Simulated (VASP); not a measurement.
Runs of VASP 6.6.1 on SnO2. The structure is that of space group R-3m (No. 166), or close to it. The cells are those of the table. 

```csv
cell,gap on the mesh (eV),pressure (GPa),largest force (eV/Å)
"a = 5.235 Å, angles 36.6°, 3 atoms",(c),-12.3,1.02
"a = 5.317 Å, angles 36.6°, 3 atoms",1.81,(a),1.40
"a = 5.194 Å, angles 36.6°, 3 atoms",2.26,-9.5,0.80
"a = 5.064 Å, angles 36.6°, 3 atoms",(b),1.8,0.04
"a = 5.151 Å, angles 36.6°, 3 atoms",2.43,-6.3,0.55
```

Alike in all rows: task single point; level r2SCAN; potentials or basis VASP PAW PBE potentials, release 64 (Sn_d, O); no spin polarisation; k mesh 8 × 8 × 8; cutoff (eV) 520; smearing gaussian 0.01 eV.

Estimate the missing entries.

(a) -16.7; (b) 2.82; (c) 2.10.

Caveats: the PAW data sets were made with another functional, which shifts forces and pressure a little; spin-orbit coupling is left out, which moves the levels of the heavy elements; the cell stands under tension (at least some runs); the stress differs along the axes, from -19 to -12 GPa (at least some runs).

A k mesh can miss the band edges, and the runs leave out spin-orbit coupling on Sn.

Cost: 5 timed runs behind this (r2SCAN single point; inputs of 3 atoms) took 6.7 to 7.4 min of wall time each (median 6.9 min), on one MPI rank of Intel Xeon Platinum 8559C (Emerald Rapids). Launch command: `mpirun -np 1 vasp_std > vasp.out`. The hosts were shared with other jobs.
